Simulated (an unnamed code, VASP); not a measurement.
**LiGaO4: VASP beside the unnamed code**

```
CELL_PARAMETERS angstrom
3.37295 0.00000 0.00000
0.00000 3.37295 0.00000
0.00000 0.00000 4.77007
ATOMIC_POSITIONS crystal
Li 0.00000 0.00000 0.00000
Ga 0.50000 0.50000 0.50000
O 0.50000 0.00000 0.25000
O 0.00000 0.50000 0.75000
O 0.50000 0.00000 0.75000
O 0.00000 0.50000 0.25000
```

Alike in both runs: task relaxation of cell and atoms; functional PBE; k mesh 6 × 6 × 4; occupations gaussian, width 0.1 eV; no spin polarisation.

|  | VASP | unnamed code |
| --- | --- | --- |
| version | VASP 6.6.1 | unnamed code |
| potentials or method | VASP PAW PBE potentials, release 64 (Li_sv, Ga_d, O) | scalar-relativistic, plane waves, PAW |
| plane-wave cutoff (eV) | 600 | 420 |
| valence electrons in the cell | 40 | 40 |

The unnamed code gave:

- gap on the k mesh at the Fermi level, each at its own relaxed structure (eV): none
- relaxed volume (Å³/atom): 9.49
- relaxed length of the cell vector where the two differ most in proportion (Å): 5.691

**Question.** Which values does VASP return?

**Answer.** gap on the k mesh at the Fermi level, each at its own relaxed structure (eV): none; relaxed volume (Å³/atom): 9.45; relaxed length of the cell vector where the two differ most in proportion (Å): 5.670.

A gap of «none» marks a metal or a gap that the smearing closes.

Noted on VASP's run: the cutoff is under 1.25 times that of the potentials, so the pressure is a little rough.

Run times:

|  | VASP | unnamed code |
| --- | --- | --- |
| wall time | not given | 39 s |
| run on | 1 core | 1 thread |
| processor | Intel Xeon Platinum 8375C (Ice Lake) | Arm Neoverse V1 |
| launch command | `mpirun -np 1 vasp_std > vasp.out` | `dft run input.yaml --threads 1 --pin off --max-ram 2048MiB --backend cpu --events-out ev --progress --plain --runs-dir out` |

Each time is that of a single run on a host shared with other jobs, which can slow it. The unnamed code's time covers its whole relaxation, of 14 steps. The unnamed code was a development build. These times show the scale of the cost.
